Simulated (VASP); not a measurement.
Wanted: the native input for a VASP 6.6.1 run.

```
Task                   : single point
Functional             : PBE
Potentials or basis    : VASP PAW PBE potentials, release 64 (K_sv, Re, Se)
Cutoff                 : 520 eV
k mesh                 : 8 × 8 × 8
Occupations            : fermi-dirac, width 0.05 eV
Spin                   : no spin polarisation
Dipole correction      : no
Further INCAR settings : ALGO = Normal; EDIFF = 1e-07; NBANDS = 22
```

The structure of KReSe2 lies in POSCAR:

```
KReSe2
1.0
    1.9370732348      1.1183697543      7.0323150197
   -1.9370732348      1.1183697543      7.0323150197
    0.0000000000     -2.2367395087      7.0323150197
K Re Se
1 1 2
Direct
    0.5000000000      0.5000000000      0.5000000000
    0.0000000000      0.0000000000      0.0000000000
    0.2667000000      0.2667000000      0.2667000000
    0.7333000000      0.7333000000      0.7333000000
```

One way to write it, as run:

INCAR

```
SYSTEM = KReSe2
ALGO     = Normal         ! electronic algorithm
EDIFF    = 1E-7           ! SCF threshold, eV
ENCUT    = 520            ! plane-wave cutoff, eV
GGA      = PE             ! functional
ISIF     = 2              ! what is computed and relaxed
ISMEAR   = -1             ! smearing method
LASPH    = .TRUE.         ! aspherical terms in the spheres
LCHARG   = .TRUE.         ! write CHGCAR
LELF     = .TRUE.         ! ELF
LREAL    = .FALSE.        ! projectors in reciprocal space
LVHAR    = .TRUE.       
LWAVE    = .FALSE.        ! write WAVECAR
NBANDS   = 22             ! bands
NELM     = 60             ! most SCF steps
PREC     = Accurate       ! precision mode
SIGMA    = 0.05           ! smearing width, eV
```

KPOINTS

```
k-points
0
G
  8 8 8
  0 0 0
```

Potentials or basis: VASP PAW PBE potentials, release 64 (K_sv, Re, Se).

Launch:

```sh
$ cat potpaw_PBE.64/K_sv/POTCAR potpaw_PBE.64/Re/POTCAR potpaw_PBE.64/Se/POTCAR > POTCAR
$ mpirun -np 1 vasp_std > vasp.out
```

Results of the run:

The pressure is -1.9 GPa, the largest force is 1.660 eV/Å and the band gap on the k mesh is zero (bands 14 and 15 overlap by 0.63 eV).

Caveat: spin-orbit coupling is left out, which moves the levels of the heavy elements; forces of over 1 eV/Å act on the atoms, so gaps and moduli don't describe the material at rest.

It took 14 min on 1 thread of Intel Xeon 8259CL, on a shared host, peak memory 0.5 GiB.
